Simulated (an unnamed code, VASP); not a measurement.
One calculation of Y3SnI4, two programs

The input INCAR:

```
SYSTEM = Y3SnI4
PREC = Accurate ; ENCUT = 600
EDIFF = 1E-7 ; ISMEAR = 0
SIGMA = 0.1 ; LREAL = .FALSE.
LASPH = .TRUE. ; NELM = 60
ALGO = Normal ; ISIF = 3
LWAVE = .FALSE. ; LCHARG = .FALSE.
GGA = PE ; IBRION = 2
NSW = 100 ; EDIFFG = -0.01
```

Contents of KPOINTS:

```
Automatic mesh
0
G
  6 6 6
  0 0 0
```

POSCAR

```
Y3SnI4
1.0
    6.3695291927      0.0000000000      0.0000000000
    0.0000000000      6.3695291927      0.0000000000
    0.0000000000      0.0000000000      6.3695291927
Y Sn I
3 1 4
Direct
    0.0000000000      0.5000000000      0.5000000000
    0.5000000000      0.0000000000      0.5000000000
    0.5000000000      0.5000000000      0.0000000000
    0.0000000000      0.0000000000      0.0000000000
    0.5000000000      0.0000000000      0.0000000000
    0.5000000000      0.5000000000      0.5000000000
    0.0000000000      0.0000000000      0.5000000000
    0.0000000000      0.5000000000      0.0000000000
```

Input for the unnamed code:

```yaml
crystal:
  lattice:
    - [6.3695291927, 0.0, 0.0]
    - [0.0, 6.3695291927, 0.0]
    - [0.0, 0.0, 6.3695291927]
  atoms:
    - { symbol: "Y", position: [0.0, 0.5, 0.5] }
    - { symbol: "Y", position: [0.5, 0.0, 0.5] }
    - { symbol: "Y", position: [0.5, 0.5, 0.0] }
    - { symbol: Sn, position: [0.0, 0.0, 0.0] }
    - { symbol: I, position: [0.5, 0.0, 0.0] }
    - { symbol: I, position: [0.5, 0.5, 0.5] }
    - { symbol: I, position: [0.0, 0.0, 0.5] }
    - { symbol: I, position: [0.0, 0.5, 0.0] }
basis:
  ecutwfc: 420
kpoints:
  mp_grid: { grid: [6, 6, 6] }
hamiltonian:
  xc: pbe
scf:
  occupations: { method: gaussian, width: 0.1 }
output:
  forces: true
  stress: true
  eigenvalues: true
  write_density: true
  write_potential: true
  elf: true
  volumetric_format: npy
relax:
  adjacent_minimum: "off"
  f_tol: 0.01
  max_steps: 80
  cell: { stress_tol: 0.05 }
```

Change from the starting cell: species swapped into the Mg3ZnO4 type (Pm-3m, No. 221).

Alike in both runs: task relaxation of cell and atoms; functional PBE; k mesh 6 × 6 × 6; occupations gaussian, width 0.1 eV; no spin polarisation.

```csv
,VASP,unnamed code
version,VASP 6.6.1,unnamed code
potentials or method,"VASP PAW PBE potentials, release 64 (Y_sv, Sn_d, I)","scalar-relativistic, plane waves, PAW"
plane-wave cutoff (eV),600,420
valence electrons in the cell,75,115
```

The unnamed code gave:

- gap on the k mesh at the Fermi level, each at its own relaxed structure (eV): none
- relaxed volume (Å³/atom): 32.04
- relaxed length of the cell vector where the two differ most in proportion (Å): 6.353

Q: Estimate VASP's values.

A: gap on the k mesh at the Fermi level, each at its own relaxed structure (eV): none; relaxed volume (Å³/atom): 32.06; relaxed length of the cell vector where the two differ most in proportion (Å): 6.354.

A gap of «none» marks a metal or a gap that the smearing closes. VASP's potentials hold 75 valence electrons a cell and the unnamed code's 115, so a difference there can come from the potentials and not from the codes.

Neither program's run includes spin-orbit coupling.

Time and hardware:

|  | unnamed code | VASP |
| --- | --- | --- |
| wall time | 71 s | not given |
| run on | 1 thread | 1 core |
| processor | Arm Neoverse V2 | Intel Xeon 8259CL |
| launch command | `dft run input.yaml --threads 1 --pin off --max-ram 2048MiB --backend cpu --events-out ev --progress --plain --runs-dir out` | `mpirun -np 1 vasp_std > vasp.out` |

Each time is that of a single run on a host shared with other jobs, which can slow it. The unnamed code's time covers its whole relaxation, of 3 steps. The unnamed code was a development build.
